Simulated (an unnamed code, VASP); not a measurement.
**Two plane-wave programs on HgTe**

```xyz
6
Lattice="4.5128 0.0000 0.0000 -2.2564 3.9082 0.0000 0.0000 0.0000 10.1566" Properties=species:S:1:pos:R:3 pbc="T T T"
Hg    0.8026    1.3901    0.0000
Hg   -1.4538    2.5181    6.7710
Hg    2.9077    0.0000    3.3855
Te    1.0350    1.7927    5.0783
Te   -1.2214    2.1155    1.6928
Te    2.4427    0.0000    8.4638
```

Alike in both runs: functional PBEsol; k mesh 6 × 6 × 4; occupations gaussian, width 0.02 eV; no spin polarisation.

The unnamed code relaxed the structure, and its values are those at the end. VASP's run is a single point on that final structure, the one shown.

|  | VASP | unnamed code |
| --- | --- | --- |
| version | VASP 6.6.1 | unnamed code |
| potentials or method | VASP PAW PBE potentials, release 64 (Hg, Te) | scalar-relativistic, plane waves, PAW |
| plane-wave cutoff (eV) | 520 | 420 |
| valence electrons in the cell | 54 | 108 |

The unnamed code gave:

| Item | Value |
| --- | --- |
| gap on the k mesh at the Fermi level (eV) | 0.35 |
| least direct gap on the mesh (eV) | 0.57 |
| pressure (GPa) | 0.0 |
| rms of the force components (eV/Å) | 0.000 |

Question: Estimate VASP's values.

Answer: gap on the k mesh at the Fermi level (eV): 0.34; least direct gap on the mesh (eV): 0.55; pressure (GPa): 0.2; rms of the force components (eV/Å): 0.014.

VASP's potentials were made for PBE, not for PBEsol. VASP's potentials hold 54 valence electrons a cell and the unnamed code's 108, so a difference there can come from the potentials and not from the codes.

Neither program's run includes spin-orbit coupling.

Run times:

|  | unnamed code | VASP |
| --- | --- | --- |
| wall time | 92 s | not given |
| run on | 1 thread | 1 core |
| processor | Intel Xeon 6975P-C (Granite Rapids) | AMD EPYC 7R13 (Zen 3) |
| launch command | `dft run input.yaml --threads 1 --pin off --max-ram 2560MiB --backend cpu --events-out ev --progress --plain --runs-dir out` | `mpirun -np 1 vasp_std > vasp.out` |

Each run was timed once on a host shared with other jobs, which can slow it. The unnamed code's time covers its whole relaxation, of 8 steps. The unnamed code was a development build.
